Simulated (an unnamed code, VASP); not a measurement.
**TiSi2: VASP beside the unnamed code**

File INCAR:

```
SYSTEM = TiSi2
ALGO = Normal
EDIFF = 1E-8
ENCUT = 520
GGA = CA
ISIF = 2
ISMEAR = -1
LASPH = .TRUE.
LCHARG = .FALSE.
LEFG = .TRUE.
LREAL = .FALSE.
LWAVE = .FALSE.
NBANDS = 29
NELM = 80
PREC = Accurate
SIGMA = 0.05
```

The input KPOINTS:

```
k-points
0
G
  13 13 13
  0 0 0
```

POSCAR

```
TiSi2
1.0
    0.0000000000      4.1180000000      4.2615000000
    2.3865000000      0.0000000000      4.2615000000
    2.3865000000      4.1180000000      0.0000000000
Ti Si
2 4
Direct
    0.7500000000      0.7500000000      0.7500000000
    0.5000000000      0.5000000000      0.5000000000
    0.0868558212      0.4131441788      0.0868558212
    0.4131441788      0.0868558212      0.4131441788
    0.1631441788      0.8368558212      0.1631441788
    0.8368558212      0.1631441788      0.8368558212
```

Input for the unnamed code:

```yaml
crystal:
  lattice:
    - [0.0, 4.118, 4.2615]
    - [2.3865, 0.0, 4.2615]
    - [2.3865, 4.118, 0.0]
  atoms:
    - { symbol: Ti, position: [0.75, 0.75, 0.75] }
    - { symbol: Ti, position: [0.5, 0.5, 0.5] }
    - { symbol: Si, position: [0.0868558212, 0.4131441788, 0.0868558212] }
    - { symbol: Si, position: [0.4131441788, 0.0868558212, 0.4131441788] }
    - { symbol: Si, position: [0.1631441788, 0.8368558212, 0.1631441788] }
    - { symbol: Si, position: [0.8368558212, 0.1631441788, 0.8368558212] }
kpoints:
  mp_grid: { grid: [13, 13, 13] }
scf:
  occupations: { method: fermi_dirac, width: 0.05 }
hamiltonian:
  xc: lda
  pseudopotentials: { kind: paw }
output:
  forces: true
  stress: true
  populations: true
  efg: { quadrupole_moments_barn: { Ti: 0.247 }, contact_densities: true }
```

Alike in both runs: task electric field gradients; functional LDA; k mesh 13 × 13 × 13; occupations fermi-dirac, width 0.05 eV; no spin polarisation.

|  | VASP | unnamed code |
| --- | --- | --- |
| version | VASP 6.6.1 | unnamed code |
| potentials or method | VASP PAW LDA potentials, release 64 (Ti_sv, Si) | plane-wave PAW, scalar-relativistic |
| plane-wave cutoff (eV) | 520 | 420 |
| valence electrons in the cell | 40 | 40 |

```csv
,VASP,unnamed code,unnamed code less VASP
pressure (GPa),-4.7,-4.9,-0.20
"traceless stress, the component that is largest in VASP (GPa)",0.43,0.44,+0.009
rms of the force components (eV/Å),0.021,0.022,+0.0005
size of Vzz on the site where it differs most (V/Å²),34.8,34.0,-0.86
```

LDA's correlation is that of Perdew and Zunger in VASP and of Perdew and Wang (1992) in the unnamed code. Atom by atom the forces differ by 0.001 eV/Å (rms over components).

Run times:

|  | VASP | unnamed code |
| --- | --- | --- |
| wall time | not given | 55 s |
| run on | 1 core | 1 thread |
| processor | Intel Xeon 6975P-C (Granite Rapids) | Intel Xeon Platinum 8488C (Sapphire Rapids) |
| launch command | `mpirun -np 1 vasp_std > vasp.out` | `dft run input.yaml --threads 1 --pin off --max-ram 3072MiB --backend cpu --events-out ev --progress --plain --runs-dir out` |

Each time is that of a single run on a host shared with other jobs, which can slow it. A run may also have computed things that aren't shown. The unnamed code was a development build. These times show the scale of the cost.
